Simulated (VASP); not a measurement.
A run of VASP 6.6.1 is set up as follows.

Contents of INCAR:

```
SYSTEM = YN
PREC = Accurate
ENCUT = 600
EDIFF = 1E-6
ISMEAR = -1
SIGMA = 0.05
LREAL = .False.
LASPH = .True.
NELM = 120
ALGO = Normal
ISIF = 2
LWAVE = .False.
LCHARG = .False.
GGA = PS
IVDW = 12
NBANDS = 15
GGA_COMPAT = .False.
```

File KPOINTS:

```
Automatic mesh
0
Gamma
  9 9 9
  0 0 0
```

Contents of POSCAR:

```
YN
1.0
    0.0000000000      2.5951910368      2.5951910368
    2.5951910368      0.0000000000      2.5951910368
    2.5951910368      2.5951910368      0.0000000000
Y N
1 1
Direct
    0.0000000000      0.0000000000      0.0000000000
    0.2500000000      0.2500000000      0.2500000000
```

Potentials or basis: VASP PAW PBE potentials, release 64 (Y_sv, N).

Launch:

```bash
$ cat potpaw_PBE.64/Y_sv/POTCAR potpaw_PBE.64/N/POTCAR > POTCAR
$ mpirun -np 1 vasp_std > vasp.out
```

(1) What does it give for the pressure?

(2) Predict the dispersion energy per atom.

(3) Predict the band gap on the k mesh.

Results:

(1) -0.2 GPa.

(2) -0.271 eV.

(3) 2.14 eV, indirect (least direct gap 2.27 eV).

Caveat: the PAW data sets were made with another functional, which shifts forces and pressure a little.

Time and hardware: the PBEsol+D3(BJ) single point behind this (2 atoms in its input) took 31 s (wall time) on one MPI rank of Intel Xeon Platinum 8259CL (Skylake/Cascade Lake). The host was shared with other jobs.
